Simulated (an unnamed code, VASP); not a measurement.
# InBAs2: VASP beside the unnamed code

```
CELL_PARAMETERS angstrom
1.91975 1.10837 6.51484
-1.91975 1.10837 6.51484
0.00000 -2.21674 6.51484
ATOMIC_POSITIONS crystal
B 0.99736 0.99736 0.99736
In 0.49699 0.49699 0.49699
As 0.36302 0.36302 0.36302
As 0.89262 0.89262 0.89262
```

Alike in both runs: task single point; functional PBE; k mesh 6 × 6 × 6; occupations fermi-dirac, width 0.2 eV; no spin polarisation.

```csv
,VASP,unnamed code
version,VASP 6.6.1,unnamed code
potentials or method,"VASP PAW PBE potentials, release 64 (B, In_d, As)",plane waves
plane-wave cutoff (eV),500,420
valence electrons in the cell,26,46
```

|  | VASP | unnamed code | unnamed code less VASP |
| --- | --- | --- | --- |
| pressure (GPa) | 2.2 | 2.1 | -0.17 |
| traceless stress, the component that is largest in VASP (GPa) | 0.80 | 0.71 | -0.086 |
| rms of the force components (eV/Å) | 0.142 | 0.141 | -0.0008 |

Atom by atom the forces differ by 0.016 eV/Å (rms over components). With one functional, cell and mesh, what is left measures potentials, basis and numerics. VASP's potentials hold 26 valence electrons a cell and the unnamed code's 46, so a difference there can come from the potentials and not from the codes.

Run times:

|  | VASP | unnamed code |
| --- | --- | --- |
| wall time | not given | 3.3 s |
| run on | 1 core | 4 threads |
| processor | Intel Xeon 8481C | Arm Neoverse N1 |
| launch command | `mpirun -np 1 vasp_std > vasp.out` | `dft run input.yaml --threads 4 --pin off --max-ram 3686MiB --backend cpu --events-out ev --progress --plain --runs-dir out` |

Each run was timed once on a host shared with other jobs, which can slow it. A run may also have computed things that aren't shown. The unnamed code was a development build.
